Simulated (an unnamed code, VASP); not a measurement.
## Two plane-wave programs on Bi2Te3

Contents of INCAR:

```
SYSTEM = Bi2Te3
ALGO     = Normal         ! electronic algorithm
DIPOL    = 0.5 0.5 0.500
EDIFF    = 1E-6           ! SCF threshold, eV
ENCUT    = 520            ! plane-wave cutoff, eV
GGA      = PE             ! functional
IDIPOL   = 3            
ISIF     = 2              ! what is computed and relaxed
ISMEAR   = 0              ! smearing method
IVDW     = 12             ! dispersion correction
LASPH    = .True.         ! aspherical terms in the spheres
LCHARG   = .False.        ! write CHGCAR
LDIPOL   = .True.       
LREAL    = .False.        ! projectors in reciprocal space
LWAVE    = .False.        ! write WAVECAR
NBANDS   = 32             ! bands
NELM     = 100            ! most SCF steps
PREC     = Accurate       ! precision mode
SIGMA    = 0.1            ! smearing width, eV
```

Contents of KPOINTS:

```
k-points
0
Gamma
  6 6 1
  0 0 0
```

File POSCAR:

```
Bi2Te3
1.0
    4.3859346042      0.0000000000      0.0000000000
   -2.1929673021      3.7983307865      0.0000000000
    0.0000000000      0.0000000000     41.0265819360
Te Bi
3 2
Direct
    0.0000000000      0.0000000000      0.4084338664
    0.6666666667      0.3333333333      0.5000000000
    0.3333333333      0.6666666667      0.5915661336
    0.3333333333      0.6666666667      0.4506544649
    0.0000000000      0.0000000000      0.5493455351
```

Input for the unnamed code:

```yaml
crystal:
  lattice:
    - [4.3859346042, 0.0, 0.0]
    - [-2.1929673021, 3.7983307865, 0.0]
    - [0.0, 0.0, 41.026581936]
  atoms:
    - { symbol: Te, position: [0.0, 0.0, 0.4084338664] }
    - { symbol: Bi, position: [0.3333333333, 0.6666666667, 0.4506544649] }
    - { symbol: Te, position: [0.6666666667, 0.3333333333, 0.5] }
    - { symbol: Bi, position: [0.0, 0.0, 0.5493455351] }
    - { symbol: Te, position: [0.3333333333, 0.6666666667, 0.5915661336] }
  periodic: [true, true, false]
basis:
  ecutwfc: 420
kpoints:
  mp_grid: { grid: [6, 6, 1] }
hamiltonian:
  xc: pbe
  dispersion: d3bj
scf:
  occupations: { method: gaussian, width: 0.1 }
output:
  forces: true
  stress: true
  eigenvalues: true
```

Alike in both runs: task single point; functional PBE; dispersion D3(BJ); k mesh 6 × 6 × 1; occupations gaussian, width 0.1 eV; no spin polarisation.

|  | VASP | unnamed code |
| --- | --- | --- |
| version | VASP 6.6.1 | unnamed code |
| potentials or method | VASP PAW PBE potentials, release 64 (Te, Bi_d) | scalar-relativistic, plane waves, PAW |
| plane-wave cutoff (eV) | 520 | 420 |
| valence electrons in the cell | 48 | 78 |

VASP gave:

* gap on the k mesh at the Fermi level (eV): 1.02
* least direct gap on the mesh (eV): 1.30
* rms of the force components (eV/Å): 0.015

Estimate the unnamed code's values.

gap on the k mesh at the Fermi level (eV): 1.03; least direct gap on the mesh (eV): 1.31; rms of the force components (eV/Å): 0.020.

VASP's potentials hold 48 valence electrons a cell and the unnamed code's 78, so a difference there can come from the potentials and not from the codes.

Spin-orbit coupling is off throughout.

Cost of the runs:

- unnamed code: 8.9 s of wall time on 2 threads of an Arm Neoverse V1, started by `dft run input.yaml --threads 2 --pin off --max-ram 5120MiB --backend cpu --events-out ev --progress --plain --runs-dir out`.

Each run was timed once on a host shared with other jobs, which can slow it. A run may also have computed things that aren't shown. The unnamed code was a development build. These times show the scale of the cost.
